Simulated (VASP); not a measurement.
# MoS2 in VASP: further runs, part 2 of 2

VASP 6.6.1.

## 4. Single point, PBE+D3(BJ)

File INCAR:

```
SYSTEM = MoS2
ALGO = Normal ; DIPOL = 0.5 0.5 0.500
EDIFF = 1E-6 ; ENCUT = 520
GGA = PE ; IDIPOL = 3
ISIF = 2 ; ISMEAR = 0
IVDW = 12 ; LASPH = .TRUE.
LCHARG = .FALSE. ; LDIPOL = .TRUE.
LREAL = .FALSE. ; LWAVE = .FALSE.
NBANDS = 20 ; NELM = 80
PREC = Accurate ; SIGMA = 0.05
```

File KPOINTS:

```
k-points
0
G
  30 30 1
  0 0 0
```

File POSCAR:

```
MoS2
1.0
    3.1546236326     -0.0000000029      0.0000000000
   -1.5773118138      2.7319842066      0.0000000000
    0.0000000000      0.0000000000     23.1355213657
S Mo
2 1
Direct
    0.6666666667      0.3333333333      0.4322357747
    0.6666666667      0.3333333333      0.5677642253
    0.3333333333      0.6666666667      0.4999991833
```

Potentials or basis: VASP PAW PBE potentials, release 64 (S, Mo_sv).

Command:

```sh
$ cat potpaw_PBE.64/S/POTCAR potpaw_PBE.64/Mo_sv/POTCAR > POTCAR
$ mpirun -np 1 vasp_std > vasp.out
```

OUTCAR:

```text
SYSTEM = MoS2
   EDIFF = 1E-6
   ENCUT = 520
   GGA = PE
   ISIF = 2
   ISMEAR = 0
   IVDW = 12
   LASPH = .TRUE.
   LREAL = .FALSE.
   NELM = 80
   PREC = Accurate
 IVDW          = 12

 ion  position               nearest neighbor table
   1  0.667  0.333  0.432-   3 2.40   3 2.40   3 2.40
   2  0.667  0.333  0.568-   3 2.40   3 2.40   3 2.40
   3  0.333  0.667  0.500-   1 2.40   1 2.40   1 2.40   2 2.40   2 2.40   2 2.40

  LATTYP: Found a hexagonal cell.
 ALAT       =     3.1546236326
 C/A-ratio  =     7.3338451936

  Lattice vectors:

 A1 = (   3.1546236326,  -0.0000000029,   0.0000000000)
 A2 = (  -1.5773118138,   2.7319842066,   0.0000000000)
 A3 = (   0.0000000000,   0.0000000000,  23.1355213657)

Analysis of symmetry for initial positions (statically):
=====================================================================
 Subroutine PRICEL returns:
 Original cell was already a primitive cell.

 Routine SETGRP: Setting up the symmetry group for a
 hexagonal supercell.

 Subroutine GETGRP returns: Found 12 space group operations
 (whereof 12 operations were pure point group operations)
 out of a pool of 24 trial point group operations.

The static configuration has the point symmetry D_3h.

Analysis of symmetry for dynamics (positions and initial velocities):
=====================================================================
 Subroutine PRICEL returns:
 Original cell was already a primitive cell.

 Routine SETGRP: Setting up the symmetry group for a
 hexagonal supercell.

 Subroutine GETGRP returns: Found 12 space group operations
 (whereof 12 operations were pure point group operations)
 out of a pool of 24 trial point group operations.

The dynamic configuration has the point symmetry D_3h.

 Subroutine INISYM returns: Found 12 space group operations
 (whereof 12 operations are pure point group operations),
 and found     1 'primitive' translations

----------------------------------------------------------------------------------------

                                     Primitive cell

  volume of cell :     199.3908

  direct lattice vectors                    reciprocal lattice vectors
     3.154623633 -0.000000003  0.000000000     0.316995026  0.183017163  0.000000000
    -1.577311814  2.731984207  0.000000000     0.000000000  0.366034327  0.000000000
     0.000000000  0.000000000 23.135521366     0.000000000  0.000000000  0.043223577

  length of vectors
     3.154623633  3.154623633 23.135521366     0.366034327  0.366034327  0.043223577

  position of ions in fractional coordinates (direct lattice)
     0.666666667  0.333333333  0.432235775
     0.666666667  0.333333333  0.567764225
     0.333333333  0.666666667  0.499999183

  ion indices of the primitive-cell ions
   primitive index   ion index
                 1           1
                 2           2
                 3           3

----------------------------------------------------------------------------------------

 KPOINTS: k-points

Automatic generation of k-mesh.
 Grid dimensions read from file:
 generate k-points for:   30   30    1

 Generating k-lattice:

  Cartesian coordinates                     Fractional coordinates (reciprocal lattice)
     0.010566501  0.006100572  0.000000000     0.033333333  0.000000000  0.000000000
     0.000000000  0.012201144  0.000000000    -0.000000000  0.033333333  0.000000000
     0.000000000  0.000000000  0.043223577     0.000000000  0.000000000  1.000000000

  Length of vectors
     0.012201144  0.012201144  0.043223577

  Shift w.r.t. Gamma in fractional coordinates (k-lattice)
     0.000000000  0.000000000  0.000000000

 Subroutine IBZKPT returns following result:
 ===========================================

 Found     91 irreducible k-points:

 Following reciprocal coordinates:
            Coordinates               Weight
  0.000000  0.000000  0.000000      1.000000
  0.033333  0.000000  0.000000      6.000000
  0.066667  0.000000  0.000000      6.000000
  0.100000  0.000000  0.000000      6.000000
  0.133333  0.000000  0.000000      6.000000
  0.166667 -0.000000  0.000000      6.000000
[... 16 lines left out ...]
  0.233333  0.033333  0.000000     12.000000
  0.266667  0.033333  0.000000     12.000000
 [... further k-points ...]
   k-points           NKPTS =     91   k-points in BZ     NKDIM =     91   number of bands    NBANDS=     20
   number of dos      NEDOS =    301   number of ions     NIONS =      3
   total plane-waves  NPLWV = 103680
   dimension x,y,z NGX =    24 NGY =   24 NGZ =  180
   dimension x,y,z NGXF=    48 NGYF=   48 NGZF=  360
   ions per type =               2   1
   NGX,Y,Z   is equivalent  to a cutoff of  12.65, 12.65, 12.93 a.u.
   NGXF,Y,Z  is equivalent  to a cutoff of  25.30, 25.30, 25.87 a.u.
 SYSTEM =  MoS2
   PREC   = accura    normal or accurate (medium, high low for compatibility)
   ISTART =      0    job   : 0-new  1-cont  2-samecut
   ICHARG =      2    charge: 1-file 2-atom 10-const
   ISPIN  =      1    spin polarized calculation?
   LNONCOLLINEAR =      F non collinear calculations
   LSORBIT =      F    spin-orbit coupling
   LASPH  =      T    aspherical Exc in radial PAW
   ENCUT  =  520.0 eV  38.22 Ry    6.18 a.u.   5.87  5.87 43.02*2*pi/ulx,y,z
   NELM   =     80;   NELMIN=  2; NELMDL= -5     # of ELM steps
   EDIFF  = 0.1E-05   stopping-criterion for ELM
   LREAL  =      F    real-space projection
   EDIFFG = 0.1E-04   stopping-criterion for IOM
   NSW    =      0    number of steps for IOM
   IBRION =     -1    ionic relax: 0-MD 1-quasi-New 2-CG
   NFREE  =      0    steps in history (QN), initial steepest desc. (CG)
   ISIF   =      2    stress and relaxation
   ISYM   =      2    0-nonsym 1-usesym 2-fastsym
   POTIM  = 0.5000    time-step for ionic-motion
   TEBEG  =    0.0;   TEEND  =   0.0 temperature during run
   PSTRESS=    0.0 pullay stress
   NELECT =      26.0000    total number of electrons
   NUPDOWN=      -1.0000    fix difference up-down
   EMIN   =  10.00;   EMAX   =-10.00  energy-range for DOS
   EFERMI =   0.00;   METHOD = LEGACY
   ISMEAR =     0;   SIGMA  =   0.05  broadening in eV -4-tet -1-fermi 0-gaus
   EFERMI_NEDOS =   21; number of points for ismear=-14 and -15
   IALGO  =     38    algorithm
   IMIX   =      4    mixing-type and parameters
     AMIX     =   0.40;   BMIX     =  1.00
     AMIX_MAG =   1.60;   BMIX_MAG =  1.00
  volume/ion in A,a.u.               =      66.46       448.52
  Fermi-wavevector in a.u.,A,eV,Ry     =   0.830165  1.568784  9.376774  0.689173
  Thomas-Fermi vector in A             =   1.942836
   LORBIT       =      0    0 simple, 1 ext, 2 COOP (PROOUT), +10 PAW based schemes
   GGA     = PE    functional components
   LHFCALC =     F    Hartree Fock is set to
   AEXX    =    0.0000 exact exchange contribution
   IVDW    =    12    specifies the selected vdW correction
   LEPSILON=     F    determine dielectric tensor
   LRPA    =     F    only Hartree local field effects (RPA)
 non-spin polarized calculation
 Gauss-broadening in eV      SIGMA  =   0.05
  energy-cutoff  :      520.00
  volume of cell :      199.39
 maximum number of plane-waves:      5406
 NGX is ok and might be reduce to    24

 number of electron      25.9999998 magnetization

 dipolmoment           0.000000      0.000000      0.000218 electrons x Angstroem

 Free energy of the ion-electron system (eV)
  ---------------------------------------------------
  ext. energy  EPLUGINS =         0.00000000
  ---------------------------------------------------
  free energy    TOTEN  =       -21.84431383 eV

  energy without entropy =      -21.84431383  energy(sigma->0) =      -21.84431383

 E-fermi :  -2.1963     XC(G=0):  -3.3480

 val. band max:       -2.4761759703   @ k =   0.3333   0.3333   0.0000
 cond. band min:      -0.6964377925   @ k =   0.3333   0.3333   0.0000
 fundamental gap:      1.7797381778
 Fermi energy:        -2.1962674987

 k-point     1 :       0.0000    0.0000    0.0000
  band No.  band energies     occupation
      1     -63.3123      2.00000
      2     -37.4714      2.00000
      3     -37.2339      2.00000
      4     -37.2339      2.00000
      5     -16.6343      2.00000
      6     -15.3336      2.00000
[... 541 lines left out ...]
     19       4.5583      0.00000
     20       5.2165      0.00000

 [... further k-points ...]

------------------------ aborting loop because EDIFF is reached ----------------------------------------

 vacuum level on the upper side and lower side of the slab       (xc-potential included)        -0.011        -0.015

 Edisp (eV)   -0.95745

 E8    (eV) :    -0.4142

  FORCE on cell =-STRESS in cart. coord.  units (eV):
  Direction    XX          YY          ZZ          XY          YZ          ZX
  --------------------------------------------------------------------------------------
  -------------------------------------------------------------------------------------
  Total      -0.06677    -0.06677    -0.09559     0.00000     0.00000     0.00000
  in kB      -0.53651    -0.53651    -0.76810     0.00000     0.00000     0.00000
  external pressure =       -0.61 kB  Pullay stress =        0.00 kB

 VOLUME and BASIS-vectors are now :
 -----------------------------------------------------------------------------
  energy-cutoff  :      520.00
  volume of cell :      199.39
      direct lattice vectors                 reciprocal lattice vectors
     3.154623633 -0.000000003  0.000000000     0.316995026  0.183017163  0.000000000
    -1.577311814  2.731984207  0.000000000     0.000000000  0.366034327  0.000000000
     0.000000000  0.000000000 23.135521366     0.000000000  0.000000000  0.043223577

 POSITION                                       TOTAL-FORCE (eV/Angst)
 -----------------------------------------------------------------------------------
      1.57731      0.91066     10.00000        -0.000000      0.000000      0.022107
      1.57731      0.91066     13.13552        -0.000000      0.000000     -0.022107
      0.00000      1.82132     11.56774         0.000000     -0.000000      0.000000
 -----------------------------------------------------------------------------------
    total drift:                                0.000000     -0.000000      0.063243

  FREE ENERGIE OF THE ION-ELECTRON SYSTEM (eV)
  ---------------------------------------------------
  free  energy   TOTEN  =       -22.8017670055 eV

  energy  without entropy=      -22.8017670055  energy(sigma->0) =      -22.80176701

 vacuum level on the upper side and lower side of the slab         3.341         3.337
```

OSZICAR:

```text
N       E                     dE             d eps       ncg     rms          rms(c)
DAV:   1     0.154865249533E+03    0.15487E+03   -0.13413E+04  4936   0.102E+03
DAV:   2    -0.112880594377E+02   -0.16615E+03   -0.16214E+03  5064   0.225E+02
DAV:   3    -0.231453786890E+02   -0.11857E+02   -0.11770E+02  4800   0.543E+01
[... 14 lines left out ...]
DAV:  18    -0.218443002953E+02   -0.33248E-04   -0.10185E-06  3812   0.393E-03    0.258E-03
DAV:  19    -0.218443087184E+02   -0.84230E-05   -0.30397E-07  3648   0.241E-03    0.576E-04
DAV:  20    -0.218443119516E+02   -0.32332E-05   -0.87626E-08  2816   0.963E-04    0.423E-04
DAV:  21    -0.218443135217E+02   -0.15702E-05   -0.45063E-08  2812   0.492E-04    0.142E-04
DAV:  22    -0.218443138259E+02   -0.30414E-06   -0.51239E-09  2528   0.199E-04
   1 F= -.22801767E+02 E0= -.22801767E+02  d E =-.153799E-17
```

Run time: 4 min. Hardware: 1 thread of AMD EPYC 9R45 (Zen 5), shared host; peak memory 0.52 GiB.

What came out:

| Property | Result |
| --- | --- |
| Free energy | -22.8018 eV |
| Largest force | 0.022 eV/Å |
| Band gap on the k mesh | 1.78 eV |
| Dispersion energy per atom | -0.319 eV |

Forces on the atoms (eV/Å):
```
S    0.000  0.000  0.022
S    0.000  0.000 -0.022
Mo   0.000  0.000  0.000
```

Levels at points of the mesh, in eV from the valence-band top:
```csv
k point,band 11,band 12,band 13,band 14,band 15,band 16
"(0.00, 0.00, 0.00)",-1.45,-1.45,-0.09,2.84,2.84,3.07
"(0.50, 0.00, 0.00)",-1.95,-0.91,-0.65,2.35,2.85,3.92
```

## 5. Relaxation of the atoms, PBE+D3(BJ)

File INCAR:

```
PREC = Accurate ; ENCUT = 520
EDIFF = 1E-7 ; ISMEAR = 0
SIGMA = 0.05 ; LREAL = False
LASPH = True ; NELM = 100
ALGO = Normal ; ISIF = 2
LWAVE = False ; LCHARG = False
LDIPOL = True ; IDIPOL = 3
DIPOL = 0.5 0.5 0.500 ; GGA = PE
IVDW = 12 ; IBRION = 2
NSW = 60 ; EDIFFG = -0.04
```

File KPOINTS:

```
regular mesh
0
Gamma
  9 9 1
```

POSCAR is that of step 4.

Command:

```sh
$ cat potpaw_PBE.64/S/POTCAR potpaw_PBE.64/Mo_sv/POTCAR > POTCAR
$ mpirun -np 1 vasp_std > vasp.out
```

It took 36 s on 1 thread of AMD EPYC 9R45 (Zen 5), shared host; peak memory 0.29 GiB.

The run converged. Its results:

* Free energy: -22.8017 eV
* Largest force after relaxing: 0.022 eV/Å
* Band gap on the k mesh: 1.78 eV
* Dispersion energy per atom: -0.319 eV

Forces on the atoms (eV/Å):
```
S    0.000  0.000  0.022
S    0.000  0.000 -0.022
Mo   0.000  0.000  0.000
```

Final structure:
```
CELL_PARAMETERS angstrom
3.15462 0.00000 0.00000
-1.57731 2.73198 0.00000
0.00000 0.00000 23.13552
ATOMIC_POSITIONS crystal
S 0.66667 0.33333 0.43224
S 0.66667 0.33333 0.56776
Mo 0.33333 0.66667 0.50000
```

Levels at points of the mesh, in eV from the valence-band top:
| k point | band 10 | band 11 | band 12 | band 13 | band 14 | band 15 | band 16 | band 17 |
| --- | --- | --- | --- | --- | --- | --- | --- | --- |
| (0.00, 0.00, 0.00) | -1.86 | -1.45 | -1.45 | -0.09 | 2.84 | 2.84 | 3.07 | 3.07 |

Caveat: the relaxation stopped at its first step, so nothing moved.

## 6. Summary

```csv
task,spin,cell,k mesh,gap on the mesh (eV),largest force (eV/Å)
single point,off,"a = 3.155, b = 3.155, c = 23.136 Å, angles 90.0, 90.0, 120.0°, 3 atoms",9 × 9 × 1,1.78,0.02
single point,collinear,"a = 3.155, b = 3.155, c = 23.103 Å, angles 90.0, 90.0, 120.0°, 3 atoms",12 × 12 × 1,1.78,0.02
single point,off,"a = 3.155, b = 3.155, c = 23.136 Å, angles 90.0, 90.0, 120.0°, 3 atoms",30 × 30 × 1,1.78,0.02
relaxation of the atoms,off,"atoms relaxed from a = 3.155, b = 3.155, c = 23.136 Å, angles 90.0, 90.0, 120.0°, 3 atoms",9 × 9 × 1,1.78,0.02
```

Alike in all rows: level PBE+D3(BJ); potentials or basis VASP PAW PBE potentials, release 64 (S, Mo_sv); cutoff (eV) 520; smearing gaussian 0.05 eV.

Caveats: the relaxation stopped at its first step, so nothing moved (at least some runs).

Total energies depend on the potentials used, so only differences within one code and one set of settings carry meaning.
